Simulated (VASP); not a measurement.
# H4C5S3O7 in VASP: a series of runs

H4C5S3O7 is run at these levels: r2SCAN+D3(BJ); tasks: single point.

Program: VASP 6.6.1. These are calculated values, not measurements. Logs are shortened: lines on timing, memory, paths and dates and some standing lists are left out, and cuts for length are marked.

## Step 1: The cell of the first run

The cell holds an amorphous packing of atoms, 38 atoms: a = 9.916 Å, b = 9.916 Å, c = 9.916 Å, α = 90.00°, β = 90.00°, γ = 90.00°.

## Step 2: Single point, r2SCAN+D3(BJ)

POSCAR

```
H4C5S3O7
1.0
    9.9159620000      0.0000000000      0.0000000000
    0.0000000000      9.9159620000      0.0000000000
    0.0000000000      0.0000000000      9.9159620000
O C H S
14 10 8 6
Direct
    0.1601357488      0.4594612202      0.6752647902
    0.1065252166      0.6621344455      0.5879106838
    0.5804177144      0.3955239038      0.3563143949
    0.4702014792      0.4694451229      0.1707348213
    0.5813152572      0.9674401737      0.8106223077
    0.6116300163      1.0726442881      0.6088667948
    0.2147043323      0.6399883340      0.2097022962
    0.1598836301      0.8283512986      0.0979834332
    0.7759005127      0.0780559667      0.3384341328
    0.4155623025      0.6659666505      0.9570528810
    1.0267687593      0.5132331084      0.9582025425
    0.0441712060      0.2839361426      0.4573837617
    0.4394530758      0.6248309544      0.4966436943
    0.4049934842      0.3628392283      0.8445272380
    0.1536008307      0.6007687403      0.6813963184
    0.5308007433      0.3829784745      0.2315357804
    0.5390198147      1.0368030858      0.6995085298
    0.1418016729      0.7518584682      0.1916001695
    0.8284118071      0.0072610202      0.4179523883
    0.5247196389      0.6450508786      0.9159776933
    0.9679746655      0.4878296226      1.0529588556
    0.1036006391      0.2228023867      0.3739526231
    0.4099249271      0.7357833763      0.4702821572
    0.3192125988      0.2887667379      0.8783212360
    0.1066563184      0.4233678992      0.5974609423
    0.1969350024      0.6285118882      0.7712514429
    0.5639594020      0.4796912292      0.3961390735
    0.5516963458      0.2844706343      0.1931532210
    0.6800449619      0.9519802516      0.7903317903
    0.4337854461      1.0547035174      0.7022011581
    0.2787021572      0.6160673064      0.1386653156
    0.0732757951      0.7620440659      0.2742043586
    0.9151305743     -0.1055268263      0.4897759794
    0.6659162268      0.6125073896      0.8597249566
    0.8853200527      0.4518472338      1.1803292510
    0.1561321030      0.1401376891      0.2535810444
    0.3681135527      0.8818912376      0.4380613802
    0.2181936558      0.1683548202      0.8980369227
```

INCAR.step1

```
SYSTEM = H4C5S3O7
ALGO = Normal ; EDIFF = 1E-4
ENCUT = 520 ; GGA = PE
ISMEAR = -1 ; LASPH = .True.
LCHARG = .False. ; LREAL = Auto
LWAVE = .True. ; NBANDS = 109
NELM = 80 ; PREC = Accurate
SIGMA = 0.02
```

INCAR.step2

```
SYSTEM = H4C5S3O7
ALGO = Normal ; EDIFF = 1E-6
ENCUT = 520 ; ISIF = 2
ISMEAR = -1 ; ISTART = 1
IVDW = 12 ; LASPH = .True.
LCHARG = .True. ; LELF = .True.
LMIXTAU = .True. ; LREAL = Auto
LVHAR = .True. ; LWAVE = .False.
METAGGA = R2SCAN ; NBANDS = 109
NELM = 80 ; PREC = Accurate
SIGMA = 0.02 ; VDW_A1 = 0.49484001
VDW_A2 = 5.73083694 ; VDW_S6 = 1.0
VDW_S8 = 0.78981345
```

KPOINTS

```
k-points
0
Gamma
  1 1 1
  0 0 0
```

Potentials or basis: VASP PAW PBE potentials, release 64 (O, C, H, S).

Run with:

```sh
$ cat potpaw_PBE.64/O/POTCAR potpaw_PBE.64/C/POTCAR potpaw_PBE.64/H/POTCAR potpaw_PBE.64/S/POTCAR > POTCAR
$ cp INCAR.step1 INCAR
$ mpirun -np 1 vasp_gam > vasp.out
$ cp INCAR.step2 INCAR
$ mpirun -np 1 vasp_gam > vasp.out
```

OUTCAR:

```text
SYSTEM = H4C5S3O7
   EDIFF = 1E-6
   ENCUT = 520
   ISIF = 2
   ISMEAR = -1
   ISTART = 1
   IVDW = 12
   LASPH = .True.
   LREAL = Auto
   METAGGA = R2SCAN
   NELM = 80
   PREC = Accurate
 IVDW          = 12

 ion  position               nearest neighbor table
   1  0.160  0.459  0.675-  25 1.00  15 1.40
   2  0.107  0.662  0.588-  15 1.20
   3  0.580  0.396  0.356-  27 0.94  16 1.34
   4  0.470  0.469  0.171-  16 1.21
   5  0.581  0.967  0.811-  29 1.01  17 1.36
   6  0.612  0.073  0.609-  17 1.21
   7  0.215  0.640  0.210-  31 0.98  18 1.34
   8  0.160  0.828  0.098-  18 1.21
   9  0.776  0.078  0.338-  19 1.18
  10  0.416  0.666  0.957-  20 1.17
  11  0.027  0.513  0.958-  21 1.13
  12  0.044  0.284  0.457-  22 1.18
  13  0.439  0.625  0.497-  23 1.17
  14  0.405  0.363  0.845-  24 1.17
  15  0.154  0.601  0.681-  26 1.03   2 1.20   1 1.40
  16  0.531  0.383  0.232-  28 1.07   4 1.21   3 1.34
  17  0.539  0.037  0.700-  30 1.06   6 1.21   5 1.36
  18  0.142  0.752  0.192-  32 1.07   8 1.21   7 1.34
  19  0.828  0.007  0.418-   9 1.18  33 1.58
  20  0.525  0.645  0.916-  10 1.17  34 1.54
  21  0.968  0.488  0.053-  11 1.13  35 1.55
  22  0.104  0.223  0.374-  12 1.18  36 1.54
  23  0.410  0.736  0.470-  13 1.17  37 1.54
  24  0.319  0.289  0.878-  14 1.17  38 1.57
  25  0.107  0.423  0.597-   1 1.00
  26  0.197  0.629  0.771-  15 1.03
  27  0.564  0.480  0.396-   3 0.94
  28  0.552  0.284  0.193-  16 1.07
  29  0.680  0.952  0.790-   5 1.01
  30  0.434  0.055  0.702-  17 1.06
  31  0.279  0.616  0.139-   7 0.98
  32  0.073  0.762  0.274-  18 1.07
  33  0.915  0.894  0.490-  19 1.58
  34  0.666  0.613  0.860-  20 1.54
  35  0.885  0.452  0.180-  21 1.55
  36  0.156  0.140  0.254-  22 1.54
  37  0.368  0.882  0.438-  23 1.54
  38  0.218  0.168  0.898-  24 1.57

  LATTYP: Found a simple cubic cell.
 ALAT       =     9.9159620000

  Lattice vectors:

 A1 = (   9.9159620000,   0.0000000000,   0.0000000000)
 A2 = (   0.0000000000,   9.9159620000,   0.0000000000)
 A3 = (   0.0000000000,   0.0000000000,   9.9159620000)

Analysis of symmetry for initial positions (statically):
=====================================================================
 Subroutine PRICEL returns:
 Original cell was already a primitive cell.

 Routine SETGRP: Setting up the symmetry group for a
 simple cubic supercell.

 Subroutine GETGRP returns: Found  1 space group operations
 (whereof  1 operations were pure point group operations)
 out of a pool of 48 trial point group operations.

The static configuration has the point symmetry C_1 .

Analysis of symmetry for dynamics (positions and initial velocities):
=====================================================================
 Subroutine PRICEL returns:
 Original cell was already a primitive cell.

 Routine SETGRP: Setting up the symmetry group for a
 simple cubic supercell.

 Subroutine GETGRP returns: Found  1 space group operations
 (whereof  1 operations were pure point group operations)
 out of a pool of 48 trial point group operations.

The dynamic configuration has the point symmetry C_1 .

 Subroutine INISYM returns: Found  1 space group operations
 (whereof  1 operations are pure point group operations),
 and found     1 'primitive' translations

----------------------------------------------------------------------------------------

                                     Primitive cell

  volume of cell :     974.9999

  direct lattice vectors                    reciprocal lattice vectors
     9.915962000  0.000000000  0.000000000     0.100847502  0.000000000  0.000000000
     0.000000000  9.915962000  0.000000000     0.000000000  0.100847502  0.000000000
     0.000000000  0.000000000  9.915962000     0.000000000  0.000000000  0.100847502

  length of vectors
     9.915962000  9.915962000  9.915962000     0.100847502  0.100847502  0.100847502

  position of ions in fractional coordinates (direct lattice)
     0.160135749  0.459461220  0.675264790
     0.106525217  0.662134446  0.587910684
     0.580417714  0.395523904  0.356314395
     0.470201479  0.469445123  0.170734821
     0.581315257  0.967440174  0.810622308
     0.611630016  0.072644288  0.608866795
[... 30 lines left out ...]
     0.368113553  0.881891238  0.438061380
     0.218193656  0.168354820  0.898036923

  ion indices of the primitive-cell ions
   primitive index   ion index
                 1           1
                 2           2
                 3           3
                 4           4
                 5           5
                 6           6
[... 30 lines left out ...]
                37          37
                38          38

----------------------------------------------------------------------------------------

 KPOINTS: k-points

Automatic generation of k-mesh.
 Grid dimensions read from file:
 generate k-points for:    1    1    1

 Generating k-lattice:

  Cartesian coordinates                     Fractional coordinates (reciprocal lattice)
     0.100847502  0.000000000  0.000000000     1.000000000  0.000000000  0.000000000
     0.000000000  0.100847502  0.000000000     0.000000000  1.000000000  0.000000000
     0.000000000  0.000000000  0.100847502     0.000000000  0.000000000  1.000000000

  Length of vectors
     0.100847502  0.100847502  0.100847502

  Shift w.r.t. Gamma in fractional coordinates (k-lattice)
     0.000000000  0.000000000  0.000000000

 Subroutine IBZKPT returns following result:
 ===========================================

 Found      1 irreducible k-points:

 Following reciprocal coordinates:
            Coordinates               Weight
  0.000000  0.000000  0.000000      1.000000
   k-points           NKPTS =      1   k-points in BZ     NKDIM =      1   number of bands    NBANDS=    109
   number of dos      NEDOS =    301   number of ions     NIONS =     38
   total plane-waves  NPLWV = 512000
   dimension x,y,z NGX =    80 NGY =   80 NGZ =   80
   dimension x,y,z NGXF=   160 NGYF=  160 NGZF=  160
   ions per type =              14  10   8   6
   NGX,Y,Z   is equivalent  to a cutoff of  13.41, 13.41, 13.41 a.u.
   NGXF,Y,Z  is equivalent  to a cutoff of  26.82, 26.82, 26.82 a.u.
 SYSTEM =  H4C5S3O7
   PREC   = accura    normal or accurate (medium, high low for compatibility)
   ISTART =      1    job   : 0-new  1-cont  2-samecut
   ICHARG =      0    charge: 1-file 2-atom 10-const
   ISPIN  =      1    spin polarized calculation?
   LNONCOLLINEAR =      F non collinear calculations
   LSORBIT =      F    spin-orbit coupling
   LASPH  =      T    aspherical Exc in radial PAW
   ENCUT  =  520.0 eV  38.22 Ry    6.18 a.u.  18.44 18.44 18.44*2*pi/ulx,y,z
   NELM   =     80;   NELMIN=  2; NELMDL=  0     # of ELM steps
   EDIFF  = 0.1E-05   stopping-criterion for ELM
   LREAL  =      T    real-space projection
   EDIFFG = 0.1E-04   stopping-criterion for IOM
   NSW    =      0    number of steps for IOM
   IBRION =     -1    ionic relax: 0-MD 1-quasi-New 2-CG
   NFREE  =      0    steps in history (QN), initial steepest desc. (CG)
   ISIF   =      2    stress and relaxation
   ISYM   =      2    0-nonsym 1-usesym 2-fastsym
   POTIM  = 0.5000    time-step for ionic-motion
   TEBEG  =    0.0;   TEEND  =   0.0 temperature during run
   PSTRESS=    0.0 pullay stress
   NELECT =     168.0000    total number of electrons
   NUPDOWN=      -1.0000    fix difference up-down
   EMIN   =  10.00;   EMAX   =-10.00  energy-range for DOS
   EFERMI =   0.00;   METHOD = LEGACY
   ISMEAR =    -1;   SIGMA  =   0.02  broadening in eV -4-tet -1-fermi 0-gaus
   EFERMI_NEDOS =   21; number of points for ismear=-14 and -15
   IALGO  =     38    algorithm
   IMIX   =      4    mixing-type and parameters
     AMIX     =   0.40;   BMIX     =  1.00
     AMIX_MAG =   1.60;   BMIX_MAG =  1.00
  volume/ion in A,a.u.               =      25.66       173.15
  Fermi-wavevector in a.u.,A,eV,Ry     =   0.910982  1.721506 11.291311  0.829888
  Thomas-Fermi vector in A             =   2.035208
   LORBIT       =      0    0 simple, 1 ext, 2 COOP (PROOUT), +10 PAW based schemes
   METAGGA = R2SCAN    functional components
   LHFCALC =     F    Hartree Fock is set to
   AEXX    =    0.0000 exact exchange contribution
   IVDW    =    12    specifies the selected vdW correction
   LEPSILON=     F    determine dielectric tensor
   LRPA    =     F    only Hartree local field effects (RPA)
 non-spin polarized calculation
  energy-cutoff  :      520.00
  volume of cell :      975.00
 maximum number of plane-waves:     13073
 NGX is ok and might be reduce to    80
   NGX = 37   NGY = 37   NGZ = 37

 number of electron     168.0000002 magnetization

 Free energy of the ion-electron system (eV)
  ---------------------------------------------------
  ext. energy  EPLUGINS =         0.00000000
  ---------------------------------------------------
  free energy    TOTEN  =      -282.83602662 eV

  energy without entropy =     -282.83602662  energy(sigma->0) =     -282.83602662

 E-fermi :  -3.2364     XC(G=0):  -5.5154

 val. band max:       -3.8195725128   @ k =   0.0000   0.0000   0.0000
 cond. band min:       0.7689678048   @ k =   0.0000   0.0000   0.0000
 fundamental gap:      4.5885403176
 Fermi energy:        -3.2363724674

 k-point     1 :       0.0000    0.0000    0.0000
  band No.  band energies     occupation
      1     -27.6392      2.00000
      2     -27.1518      2.00000
      3     -26.9043      2.00000
      4     -26.8069      2.00000
      5     -26.7250      2.00000
      6     -26.5919      2.00000
[... 88 lines left out ...]
     95       1.4309      0.00000
     96       1.4530      0.00000
 [bands above 96 left out]

------------------------ aborting loop because EDIFF is reached ----------------------------------------

 Edisp (eV)   -0.90812

 E8    (eV) :    -0.1878

  FORCE on cell =-STRESS in cart. coord.  units (eV):
  Direction    XX          YY          ZZ          XY          YZ          ZX
  --------------------------------------------------------------------------------------
  -------------------------------------------------------------------------------------
  Total      -2.06401    -1.83102     1.59984    -0.43419    -0.26803    -1.85432
  in kB      -3.39170    -3.00884     2.62896    -0.71349    -0.44045    -3.04713
  external pressure =       -1.26 kB  Pullay stress =        0.00 kB

 VOLUME and BASIS-vectors are now :
 -----------------------------------------------------------------------------
  energy-cutoff  :      520.00
  volume of cell :      975.00
      direct lattice vectors                 reciprocal lattice vectors
     9.915962000  0.000000000  0.000000000     0.100847502  0.000000000  0.000000000
     0.000000000  9.915962000  0.000000000     0.000000000  0.100847502  0.000000000
     0.000000000  0.000000000  9.915962000     0.000000000  0.000000000  0.100847502

 POSITION                                       TOTAL-FORCE (eV/Angst)
 -----------------------------------------------------------------------------------
      1.58790      4.55600      6.69590        -0.588763      0.783225     -0.073132
      1.05630      6.56570      5.82970        -0.081315      1.074465      0.335805
      5.75540      3.92200      3.53320         0.672172     -2.072235     -0.701670
      4.66250      4.65500      1.69300        -0.212761      0.250564     -0.187581
      5.76430      9.59310      8.03810         1.383279      0.136501     -1.148348
      6.06490      0.72034      6.03750         0.238718      0.000023     -0.093538
[... 30 lines left out ...]
      3.65020      8.74480      4.34380        -0.023173      0.281892     -0.134072
      2.16360      1.66940      8.90490         0.221057      0.769803      0.314504
 -----------------------------------------------------------------------------------
    total drift:                               -0.005736     -0.020684      0.002362

  FREE ENERGIE OF THE ION-ELECTRON SYSTEM (eV)
  ---------------------------------------------------
  free  energy   TOTEN  =      -283.7441473483 eV

  energy  without entropy=     -283.7441473483  energy(sigma->0) =     -283.74414735
```

Wall time 6.7 min (1 thread of Intel Xeon 6975P-C (Granite Rapids), shared host); peak memory 1.2 GiB.

What came out:

```yaml
Free_energy: -283.7441 eV
Pressure: -0.1 GPa
Largest_force: 5.245 eV/Å
Band_gap_on_the_k_mesh: 4.59 eV
Dispersion_energy_per_atom: -0.024 eV
```

Forces in eV/Å, atoms in the order of the input:
```
O   -0.589  0.783 -0.073
O   -0.081  1.074  0.336
O    0.672 -2.072 -0.702
O   -0.213  0.251 -0.188
O    1.383  0.137 -1.148
O    0.239  0.000 -0.094
O   -0.163 -0.964  0.599
O   -0.588  0.298  0.131
O    0.191 -0.234  1.335
O    0.721  0.018 -0.325
O    2.011  0.908 -3.073
O    0.964 -0.368 -0.319
O    0.207 -0.271  0.013
O   -0.658  0.027  0.726
C   -1.127 -3.908 -3.312
C   -0.170  0.934  0.672
C    1.098 -0.400  0.420
C    1.701 -0.190 -1.315
C    0.444 -0.607 -1.498
C   -1.177 -0.009  0.407
C   -1.864 -0.850  2.794
C   -1.493  0.605  0.507
C   -0.189 -0.032  0.053
C    0.445 -0.823 -1.073
H    0.747  0.751  0.770
H    1.047  1.276  2.207
H   -0.648  1.803  0.550
H    0.241 -0.917 -0.311
H   -1.356  0.113  0.602
H   -1.332  0.184  0.259
H   -0.067  0.575 -0.037
H   -0.755  0.267  0.628
S   -0.652  0.857  0.190
S    0.433  0.014 -0.136
S   -0.158 -0.066  0.345
S    0.538 -0.217 -0.122
S   -0.023  0.282 -0.134
S    0.221  0.770  0.315
```

Levels at points of the mesh, in eV from the valence-band top:
```csv
k point,band 82,band 83,band 84,band 85,band 86,band 87
"(0.00, 0.00, 0.00)",-0.33,-0.29,0.00,4.59,4.74,4.80
```

Caveat: the k points lie up to 0.63 Å⁻¹ apart; the PAW data sets were made with another functional, which shifts forces and pressure a little.

## Step 3: Single point, r2SCAN+D3(BJ)

POSCAR

```
H4C5S3O7
1.0
    9.9159620000      0.0000000000      0.0000000000
    0.0000000000      9.9159620000      0.0000000000
    0.0000000000      0.0000000000      9.9159620000
O C H S
14 10 8 6
Direct
    0.1505148971      0.4645842733      0.6770397063
    0.1028846218      0.6699198726      0.5917630584
    0.5851071232      0.3907134779      0.3565060052
    0.4804677549      0.4806089414      0.1784597400
    0.5716843207      0.9653828847      0.8020401853
    0.6085440828      1.0711517450      0.6048530642
    0.2120822972      0.6381629942      0.2236595905
    0.1659748192      0.8163101069      0.0868095299
    0.7717657651      0.0757768132      0.3441421014
    0.4236099332      0.6674591936      0.9688116998
    1.0327389314      0.5079789535      0.9563973722
    0.0490320556      0.2804669885      0.4542373196
    0.4388883297      0.6281790914      0.5127490404
    0.4037429752      0.3669235521      0.8419152877
    0.1440102332      0.5971382303      0.6791171648
    0.5233279434      0.3813044060      0.2384640038
    0.5367104069      1.0442456314      0.6975420035
    0.1436976059      0.7542082150      0.1904101690
    0.8277966374     -0.0058289856      0.4052456030
    0.5270593010      0.6428221488      0.9220587977
    0.9688822930      0.4835738580      1.0533017371
    0.0989011454      0.2150976375      0.3673874507
    0.4081903501      0.7370338854      0.4784911439
    0.3302251461      0.2773104617      0.8605115671
    0.1075740306      0.4267866295      0.5943548392
    0.1835121998      0.6267369722      0.7750533937
    0.5841389872      0.4865891983      0.3807194905
    0.5030575954      0.2790954624      0.2078063631
    0.6640001242      0.9322141412      0.8006182355
    0.4314256146      1.0721703048      0.7072132790
    0.2858119061      0.6129107796      0.1654504122
    0.0754339317      0.7807210233      0.2699889330
    0.9173290499     -0.1010088582      0.4947175070
    0.6643329210      0.6041168774      0.8550758867
    0.8773732695      0.4509698605      1.1748935706
    0.1535806612      0.1367996368      0.2449484982
    0.3734685550      0.8853603917      0.4415305343
    0.2182037406      0.1731349918      0.9017783650
```

INCAR.step1

```
PREC = Accurate
ENCUT = 520
ISMEAR = -1
SIGMA = 0.02
LREAL = Auto
LASPH = True
NELM = 100
NBANDS = 109
GGA = PE
ALGO = Normal
EDIFF = 1E-4
LWAVE = True
LCHARG = False
```

INCAR.step2

```
PREC = Accurate
ENCUT = 520
EDIFF = 1E-7
ISMEAR = -1
SIGMA = 0.02
LREAL = Auto
LASPH = True
NELM = 100
ALGO = Normal
ISIF = 2
LWAVE = False
LCHARG = False
METAGGA = R2SCAN
LMIXTAU = True
IVDW = 12
VDW_S6 = 1.0
VDW_S8 = 0.78981345
VDW_A1 = 0.49484001
VDW_A2 = 5.73083694
NBANDS = 109
ISTART = 1
```

KPOINTS

```
Automatic mesh
0
Gamma
  1 1 1
```

Potentials or basis: VASP PAW PBE potentials, release 64 (O, C, H, S).

Run with:

```sh
$ cat potpaw_PBE.64/O/POTCAR potpaw_PBE.64/C/POTCAR potpaw_PBE.64/H/POTCAR potpaw_PBE.64/S/POTCAR > POTCAR
$ cp INCAR.step1 INCAR
$ mpirun -np 1 vasp_gam > vasp.out
$ cp INCAR.step2 INCAR
$ mpirun -np 1 vasp_gam > vasp.out
```

Run time: 6.8 min. Hardware: 1 thread of Intel Xeon 6975P-C (Granite Rapids), shared host; peak memory 1.2 GiB.

The run converged. Its results:

```yaml
Free_energy: -284.0268 eV
Pressure: -0.2 GPa
Largest_force: 2.988 eV/Å
Band_gap_on_the_k_mesh: 4.49 eV
Dispersion_energy_per_atom: -0.024 eV
```

Forces in eV/Å, atoms in the order of the input:
```
O   -0.641 -1.635 -1.145
O   -0.459  0.560 -0.843
O    0.352 -0.047  0.274
O    0.274 -0.714  0.053
O   -0.437 -0.136  0.792
O    0.663  0.556 -0.902
O   -1.193  0.566  0.947
O   -0.587 -0.057  0.822
O   -0.844  0.546 -0.932
O   -1.091  0.440  0.470
O   -0.295 -0.155  0.825
O    0.787 -0.853 -0.736
O   -0.101  0.081 -0.284
O    0.445 -0.273 -0.377
C    0.308 -0.123  0.445
C   -1.093  1.685 -0.086
C    0.277 -0.923  0.468
C    2.303 -0.968 -1.639
C    1.286 -0.526  1.371
C    1.295 -0.578 -0.738
C    0.355  0.230 -1.138
C   -1.036  1.204  0.902
C    0.073  0.276  0.276
C   -1.260  0.141  0.884
H    0.462  0.403  0.633
H    0.379  0.777  0.817
H    0.027 -0.255  0.067
H    0.300 -0.667 -0.179
H   -0.037  0.267 -0.484
H   -0.378  0.204  0.155
H    0.213  0.303 -0.670
H   -0.615  0.102  0.525
S   -0.472  0.002 -0.467
S   -0.203  0.232  0.181
S   -0.074 -0.094  0.399
S    0.263 -0.318 -0.061
S   -0.008 -0.403 -0.103
S    0.759  0.151 -0.523
```

Stress tensor (GPa, compression positive):
```
-0.24  0.15 -0.10
 0.15 -0.41 -0.01
-0.10 -0.01  0.10
```

Levels at points of the mesh, in eV from the valence-band top:
```csv
k point,band 81,band 82,band 83,band 84,band 85,band 86,band 87,band 88
"(0.00, 0.00, 0.00)",-0.48,-0.25,-0.15,0.00,4.49,4.70,4.86,4.94
```

Caveat: the k points lie up to 0.63 Å⁻¹ apart; the PAW data sets were made with another functional, which shifts forces and pressure a little.
